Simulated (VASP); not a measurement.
Crystal: WF3.

```
CELL_PARAMETERS angstrom
-1.78749 1.78749 3.49716
1.78749 -1.78749 3.49716
1.78749 1.78749 -3.49716
ATOMIC_POSITIONS crystal
W 0.00000 0.00000 0.00000
F 0.75000 0.25000 0.50000
F 0.25000 0.75000 0.50000
F 0.50000 0.50000 0.00000
```

The cell was generated, and may not be a known phase.

- Program: VASP 6.6.1
- Task: relaxation of cell and atoms
- Functional: PBE
- Potentials or basis: VASP PAW PBE potentials, release 64 (W_sv, F)
- Cutoff: 600 eV
- k mesh: 6 × 6 × 6
- Occupations: gaussian, width 0.1 eV
- Spin: collinear spin
- Starting moments: [2.2, 0.05, 0.05, 0.09] μB

At the start: pressure -11.4 GPa; volume 11.17 Å³/atom.

Task: How do energy, volume and symmetry change on relaxing?

Result: Over 5 steps the energy falls by 43.7 meV/atom and the volume is 10.25 Å³/atom (-8.3 %); space group I4/mmm (No. 139, to 0.1 Å) before and after; moment 2.95 μB per cell.

Step by step:
```
step  energy change (eV)  largest force (eV/Å)  pressure (GPa)  volume (Å³)
   1              0.0000                0.0000          -11.43        44.70
   2             -0.1508                0.0000            5.05        39.73
   3             -0.1660                0.0000            0.49        40.77
   4             -0.1710                0.0000            0.24        40.87
   5             -0.1750                0.0000            0.12        41.00
```

Final structure:
```xyz
4
Lattice="-1.7637 1.7637 3.2955 1.7637 -1.7637 3.2955 1.7637 1.7637 -3.2955" Properties=species:S:1:pos:R:3 pbc="T T T"
W     0.0000    0.0000    0.0000
F     0.0000    1.7637    1.6478
F     1.7637    0.0000    1.6478
F     0.0000    0.0000    3.2955
```

Timing: the PBE cell relaxation behind this (4 atoms in its input) took 2.5 min on one MPI rank of Intel Xeon 6975P-C (Granite Rapids). Command: `mpirun -np 1 vasp_std > vasp.out`. The host was shared with other jobs.
